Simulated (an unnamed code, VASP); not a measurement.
Two plane-wave programs on Os

```
Os
1.0
     2.71752    0.00000    0.00000
    -1.35876    2.35345    0.00000
     0.00000    0.00000    4.28446
Os
2
Direct
  0.33333 0.66667 0.25000
  0.66667 0.33333 0.75000
```

Alike in both runs: task single point; functional LDA; k mesh 13 × 13 × 8; occupations fermi-dirac, width 0.01 eV; no spin polarisation.

```csv
,VASP,unnamed code
version,VASP 6.6.1,unnamed code
potentials or method,"VASP PAW LDA potentials, release 64 (Os), cutoff 520 eV","plane waves (420 eV) with PAW, scalar-relativistic"
valence electrons in the cell,16,32
```

VASP gave:

```
pressure (GPa)                                                : 0.9
traceless stress, the component that is largest in VASP (GPa) : -0.81
```

Problem. Which values does the unnamed code return?

Solution. Pressure (GPa): -0.1; traceless stress, the component that is largest in VASP (GPa): -0.71.

LDA's correlation is that of Perdew and Zunger in VASP and of Perdew and Wang (1992) in the unnamed code. VASP's potentials hold 16 valence electrons a cell and the unnamed code's 32, so a difference there can come from the potentials and not from the codes.

Neither program's run includes spin-orbit coupling.

Time and hardware:

|  | VASP | unnamed code |
| --- | --- | --- |
| wall time | not given | 1.6 s |
| run on | 1 core | 2 threads |
| processor | Intel Xeon 6975P-C | Arm Neoverse V2 |
| launch command | `mpirun -np 1 vasp_std > vasp.out` | `dft run input.yaml --threads 2 --pin off --max-ram 5120MiB --backend cpu --events-out ev --progress --plain --runs-dir out` |

Each run was timed once on a host shared with other jobs, which can slow it. A run may also have computed things that aren't shown. The unnamed code was a development build. These times show the scale of the cost.
